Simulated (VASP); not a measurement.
# LiCl (Fm-3m) in VASP: single point with LDA

Aim: the single point of LiCl with LDA.

Everything below comes from runs of VASP 6.6.1. Logs are shortened: lines on timing, memory, paths and dates and some standing lists are left out, and cuts for length are marked.

## (1) The cell of the first run

The structure is cubic, space group Fm-3m (No. 225). Conventional cell: a = 5.130 Å, b = 5.130 Å, c = 5.130 Å, α = 90.00°, β = 90.00°, γ = 90.00°. Li (site symmetry m-3m) has 6 Cl at 2.56 Å within 3.4 Å. Within 3.4 Å of Cl (site symmetry m-3m) lie 6 Li at 2.56 Å.

## (2) Single point, LDA

INCAR reads:

```
SYSTEM = LiCl
ALGO = Normal
EDIFF = 1E-6
ENCUT = 750
GGA = CA
GGA_COMPAT = .FALSE.
ISIF = 2
ISMEAR = 0
LASPH = .TRUE.
LCHARG = .FALSE.
LREAL = .FALSE.
LWAVE = .FALSE.
NBANDS = 12
NELM = 120
PREC = Accurate
SIGMA = 0.01
```

KPOINTS reads:

```
k-points
0
G
  4 4 4
  0 0 0
```

POSCAR reads:

```
LiCl
1.0
    0.0000000000      2.5647700000      2.5647700000
    2.5647700000      0.0000000000      2.5647700000
    2.5647700000      2.5647700000      0.0000000000
Li Cl
1 1
Direct
    0.0000000000      0.0000000000      0.0000000000
    0.5000000000      0.5000000000      0.5000000000
```

Potentials or basis: VASP PAW LDA potentials, release 64 (Li_sv, Cl).

On the command line:

```sh
$ cat potpaw_LDA.64/Li_sv/POTCAR potpaw_LDA.64/Cl/POTCAR > POTCAR
$ mpirun -np 1 vasp_std > vasp.out
```

OUTCAR:

```text
SYSTEM = LiCl
   EDIFF = 1E-6
   ENCUT = 750
   GGA = CA
   ISIF = 2
   ISMEAR = 0
   LASPH = .TRUE.
   LREAL = .FALSE.
   NELM = 120
   PREC = Accurate

 ion  position               nearest neighbor table
   1  0.000  0.000  0.000-   2 2.56   2 2.56   2 2.56   2 2.56   2 2.56   2 2.56
   2  0.500  0.500  0.500-   1 2.56   1 2.56   1 2.56   1 2.56   1 2.56   1 2.56

  LATTYP: Found a face centered cubic cell.
 ALAT       =     5.1295400000

  Lattice vectors:

 A1 = (   0.0000000000,   2.5647700000,   2.5647700000)
 A2 = (   2.5647700000,   0.0000000000,   2.5647700000)
 A3 = (   2.5647700000,   2.5647700000,   0.0000000000)

Analysis of symmetry for initial positions (statically):
=====================================================================
 Subroutine PRICEL returns:
 Original cell was already a primitive cell.

 Routine SETGRP: Setting up the symmetry group for a
 face centered cubic supercell.

 Subroutine GETGRP returns: Found 48 space group operations
 (whereof 48 operations were pure point group operations)
 out of a pool of 48 trial point group operations.

The static configuration has the point symmetry O_h .

Analysis of symmetry for dynamics (positions and initial velocities):
=====================================================================
 Subroutine PRICEL returns:
 Original cell was already a primitive cell.

 Routine SETGRP: Setting up the symmetry group for a
 face centered cubic supercell.

 Subroutine GETGRP returns: Found 48 space group operations
 (whereof 48 operations were pure point group operations)
 out of a pool of 48 trial point group operations.

The dynamic configuration has the point symmetry O_h .

 Subroutine INISYM returns: Found 48 space group operations
 (whereof 48 operations are pure point group operations),
 and found     1 'primitive' translations

----------------------------------------------------------------------------------------

                                     Primitive cell

  volume of cell :      33.7423

  direct lattice vectors                    reciprocal lattice vectors
     0.000000000  2.564770000  2.564770000    -0.194949255  0.194949255  0.194949255
     2.564770000  0.000000000  2.564770000     0.194949255 -0.194949255  0.194949255
     2.564770000  2.564770000  0.000000000     0.194949255  0.194949255 -0.194949255

  length of vectors
     3.627132518  3.627132518  3.627132518     0.337662014  0.337662014  0.337662014

  position of ions in fractional coordinates (direct lattice)
     0.000000000  0.000000000  0.000000000
     0.500000000  0.500000000  0.500000000

  ion indices of the primitive-cell ions
   primitive index   ion index
                 1           1
                 2           2

----------------------------------------------------------------------------------------

 KPOINTS: k-points

Automatic generation of k-mesh.
 Grid dimensions read from file:
 generate k-points for:    4    4    4

 Generating k-lattice:

  Cartesian coordinates                     Fractional coordinates (reciprocal lattice)
    -0.048737314  0.048737314  0.048737314     0.250000000  0.000000000  0.000000000
     0.048737314 -0.048737314  0.048737314     0.000000000  0.250000000  0.000000000
     0.048737314  0.048737314 -0.048737314     0.000000000  0.000000000  0.250000000

  Length of vectors
     0.084415504  0.084415504  0.084415504

  Shift w.r.t. Gamma in fractional coordinates (k-lattice)
     0.000000000  0.000000000  0.000000000

 Subroutine IBZKPT returns following result:
 ===========================================

 Found      8 irreducible k-points:

 Following reciprocal coordinates:
            Coordinates               Weight
  0.000000  0.000000  0.000000      1.000000
  0.250000  0.000000  0.000000      8.000000
  0.500000  0.000000  0.000000      4.000000
  0.250000  0.250000  0.000000      6.000000
  0.500000  0.250000  0.000000     24.000000
 -0.250000  0.250000  0.000000     12.000000
  0.500000  0.500000  0.000000      3.000000
 -0.250000  0.500000  0.250000      6.000000
   k-points           NKPTS =      8   k-points in BZ     NKDIM =      8   number of bands    NBANDS=     12
   number of dos      NEDOS =    301   number of ions     NIONS =      2
   total plane-waves  NPLWV =  32768
   dimension x,y,z NGX =    32 NGY =   32 NGZ =   32
   dimension x,y,z NGXF=    64 NGYF=   64 NGZF=   64
   ions per type =               1   1
   NGX,Y,Z   is equivalent  to a cutoff of  14.67, 14.67, 14.67 a.u.
   NGXF,Y,Z  is equivalent  to a cutoff of  29.33, 29.33, 29.33 a.u.
 SYSTEM =  LiCl
   PREC   = accura    normal or accurate (medium, high low for compatibility)
   ISTART =      0    job   : 0-new  1-cont  2-samecut
   ICHARG =      2    charge: 1-file 2-atom 10-const
   ISPIN  =      1    spin polarized calculation?
   LNONCOLLINEAR =      F non collinear calculations
   LSORBIT =      F    spin-orbit coupling
   LASPH  =      T    aspherical Exc in radial PAW
   ENCUT  =  750.0 eV  55.12 Ry    7.42 a.u.   8.10  8.10  8.10*2*pi/ulx,y,z
   NELM   =    120;   NELMIN=  2; NELMDL= -5     # of ELM steps
   EDIFF  = 0.1E-05   stopping-criterion for ELM
   LREAL  =      F    real-space projection
   EDIFFG = 0.1E-04   stopping-criterion for IOM
   NSW    =      0    number of steps for IOM
   IBRION =     -1    ionic relax: 0-MD 1-quasi-New 2-CG
   NFREE  =      0    steps in history (QN), initial steepest desc. (CG)
   ISIF   =      2    stress and relaxation
   ISYM   =      2    0-nonsym 1-usesym 2-fastsym
   POTIM  = 0.5000    time-step for ionic-motion
   TEBEG  =    0.0;   TEEND  =   0.0 temperature during run
   PSTRESS=    0.0 pullay stress
   NELECT =      10.0000    total number of electrons
   NUPDOWN=      -1.0000    fix difference up-down
   EMIN   =  10.00;   EMAX   =-10.00  energy-range for DOS
   EFERMI =   0.00;   METHOD = LEGACY
   ISMEAR =     0;   SIGMA  =   0.01  broadening in eV -4-tet -1-fermi 0-gaus
   EFERMI_NEDOS =   21; number of points for ismear=-14 and -15
   IALGO  =     38    algorithm
   IMIX   =      4    mixing-type and parameters
     AMIX     =   0.40;   BMIX     =  1.00
     AMIX_MAG =   1.60;   BMIX_MAG =  1.00
  volume/ion in A,a.u.               =      16.87       113.85
  Fermi-wavevector in a.u.,A,eV,Ry     =   1.091482  2.062601 16.209056  1.191332
  Thomas-Fermi vector in A             =   2.227728
   LORBIT       =      0    0 simple, 1 ext, 2 COOP (PROOUT), +10 PAW based schemes
   GGA     = CA    functional components
   LHFCALC =     F    Hartree Fock is set to
   AEXX    =    0.0000 exact exchange contribution
   IVDW    =     0    specifies the selected vdW correction
   LEPSILON=     F    determine dielectric tensor
   LRPA    =     F    only Hartree local field effects (RPA)
 non-spin polarized calculation
 Gauss-broadening in eV      SIGMA  =   0.01
  energy-cutoff  :      750.00
  volume of cell :       33.74
 maximum number of plane-waves:      1591
   NGX = 17   NGY = 17   NGZ = 17

 number of electron      10.0000002 magnetization

 Free energy of the ion-electron system (eV)
  ---------------------------------------------------
  ext. energy  EPLUGINS =         0.00000000
  ---------------------------------------------------
  free energy    TOTEN  =        -8.05178047 eV

  energy without entropy =       -8.05178047  energy(sigma->0) =       -8.05178047

 E-fermi :   0.5638     XC(G=0):  -9.1630

 val. band max:        0.4593728982   @ k =   0.0000   0.0000   0.0000
 cond. band min:       6.4517962209   @ k =   0.0000   0.0000   0.0000
 fundamental gap:      5.9924233226
 Fermi energy:         0.5637809235

 k-point     1 :       0.0000    0.0000    0.0000
  band No.  band energies     occupation
      1     -42.0111      2.00000
      2     -12.8668      2.00000
      3       0.4594      2.00000
      4       0.4594      2.00000
      5       0.4594      2.00000
      6       6.4518      0.00000
      7      12.1903      0.00000
      8      12.1903      0.00000
      9      12.1903      0.00000
     10      14.5634      0.00000
     11      14.5634      0.00000
     12      14.5634      0.00000

 k-point     2 :       0.2500    0.0000    0.0000
  band No.  band energies     occupation
      1     -42.0094      2.00000
      2     -12.5903      2.00000
      3      -1.1769      2.00000
      4       0.3222      2.00000
      5       0.3222      2.00000
      6       7.3391      0.00000
      7      10.8693      0.00000
      8      10.8693      0.00000
      9      11.1645      0.00000
     10      14.2255      0.00000
     11      14.2255      0.00000
     12      15.6277      0.00000

 k-point     3 :       0.5000    0.0000    0.0000
  band No.  band energies     occupation
      1     -42.0078      2.00000
      2     -12.2777      2.00000
      3      -2.4419      2.00000
      4       0.1997      2.00000
      5       0.1997      2.00000
      6       6.8659      0.00000
      7       9.6658      0.00000
      8       9.6658      0.00000
      9      13.1132      0.00000
     10      16.9702      0.00000
     11      17.5517      0.00000
     12      17.5517      0.00000

 k-point     4 :       0.2500    0.2500    0.0000
  band No.  band energies     occupation
      1     -42.0089      2.00000
      2     -12.4860      2.00000
      3      -1.1066      2.00000
      4      -0.1523      2.00000
      5      -0.1523      2.00000
      6       8.7087      0.00000
      7       9.7310      0.00000
      8       9.8934      0.00000
      9      12.6987      0.00000
     10      12.6987      0.00000
     11      15.9852      0.00000
     12      17.8061      0.00000

 k-point     5 :       0.5000    0.2500    0.0000
  band No.  band energies     occupation
      1     -42.0073      2.00000
      2     -12.1547      2.00000
      3      -2.1120      2.00000
      4      -0.8831      2.00000
      5      -0.2785      2.00000
      6       8.3284      0.00000
      7       9.7946      0.00000
      8      11.1000      0.00000
      9      11.4475      0.00000
     10      14.6063      0.00000
     11      18.0494      0.00000
     12      18.8611      0.00000

 k-point     6 :      -0.2500    0.2500    0.0000
  band No.  band energies     occupation
      1     -42.0078      2.00000
      2     -12.2744      2.00000
      3      -1.7098      2.00000
      4      -1.0390      2.00000
      5       0.1729      2.00000
      6       8.3078      0.00000
      7      10.3818      0.00000
      8      10.3892      0.00000
      9      10.9901      0.00000
     10      14.6740      0.00000
     11      17.2274      0.00000
     12      17.7270      0.00000

 k-point     7 :       0.5000    0.5000    0.0000
  band No.  band energies     occupation
      1     -42.0069      2.00000
      2     -12.0211      2.00000
      3      -2.5389      2.00000
      4      -0.6810      2.00000
      5      -0.6810      2.00000
      6       8.0766      0.00000
      7       8.4568      0.00000
      8      12.5504      0.00000
      9      14.1793      0.00000
     10      14.1793      0.00000
     11      17.4664      0.00000
     12      19.0918      0.00000

 k-point     8 :      -0.2500    0.5000    0.2500
  band No.  band energies     occupation
      1     -42.0068      2.00000
      2     -12.0305      2.00000
      3      -1.7426      2.00000
      4      -1.7426      2.00000
      5      -0.6341      2.00000
      6       9.7807      0.00000
      7      10.2672      0.00000
      8      10.6230      0.00000
      9      10.6230      0.00000
     10      16.0711      0.00000
     11      16.0711      0.00000
     12      19.1451      0.00000

------------------------ aborting loop because EDIFF is reached ----------------------------------------

  FORCE on cell =-STRESS in cart. coord.  units (eV):
  Direction    XX          YY          ZZ          XY          YZ          ZX
  --------------------------------------------------------------------------------------
  -------------------------------------------------------------------------------------
  Total       -0.6683955     -0.6683955     -0.6683955      0.0000000     -0.0000000      0.0000000
  in kB      -31.7372137    -31.7372137    -31.7372137      0.0000000     -0.0000000      0.0000000
  external PRESSURE =     -31.7372137 kB  Pullay stress =       0.0000000 kB

 VOLUME and BASIS-vectors are now :
 -----------------------------------------------------------------------------
  energy-cutoff  :      750.00
  volume of cell :       33.74
      direct lattice vectors                 reciprocal lattice vectors
     0.000000000  2.564770000  2.564770000    -0.194949255  0.194949255  0.194949255
     2.564770000  0.000000000  2.564770000     0.194949255 -0.194949255  0.194949255
     2.564770000  2.564770000  0.000000000     0.194949255  0.194949255 -0.194949255

 POSITION                                       TOTAL-FORCE (eV/Angst)
 -----------------------------------------------------------------------------------
      0.00000      0.00000      0.00000         0.000000     -0.000000     -0.000000
      2.56477      2.56477      2.56477        -0.000000      0.000000      0.000000
 -----------------------------------------------------------------------------------
    total drift:                               -0.000000     -0.000000      0.000000

  FREE ENERGIE OF THE ION-ELECTRON SYSTEM (eV)
  ---------------------------------------------------
  free  energy   TOTEN  =        -8.0517804677 eV

  energy  without entropy=       -8.0517804677  energy(sigma->0) =       -8.05178047
```

Wall time 2.9 s (1 thread of Intel Xeon Platinum 8375C at 2.90GHz (Ice Lake), shared host); peak memory 0.14 GiB.

Results:

```
Free energy            : -8.0518 eV
Pressure               : -3.2 GPa
Band gap on the k mesh : 5.99 eV
```

Levels at points of the mesh, in eV from the valence-band top:
```csv
k point,band 1,band 2,band 3,band 4,band 5,band 6,band 7,band 8,band 9,band 10
"(0.00, 0.00, 0.00)",-42.47,-13.33,0.00,0.00,0.00,5.99,11.73,11.73,11.73,14.10
"(0.50, 0.00, 0.00)",-42.47,-12.74,-2.90,-0.26,-0.26,6.41,9.21,9.21,12.65,16.51
"(0.50, 0.50, 0.00)",-42.47,-12.48,-3.00,-1.14,-1.14,7.62,8.00,12.09,13.72,13.72
```

Caveat: the k points lie up to 0.53 Å⁻¹ apart. A k mesh can miss the band edges.
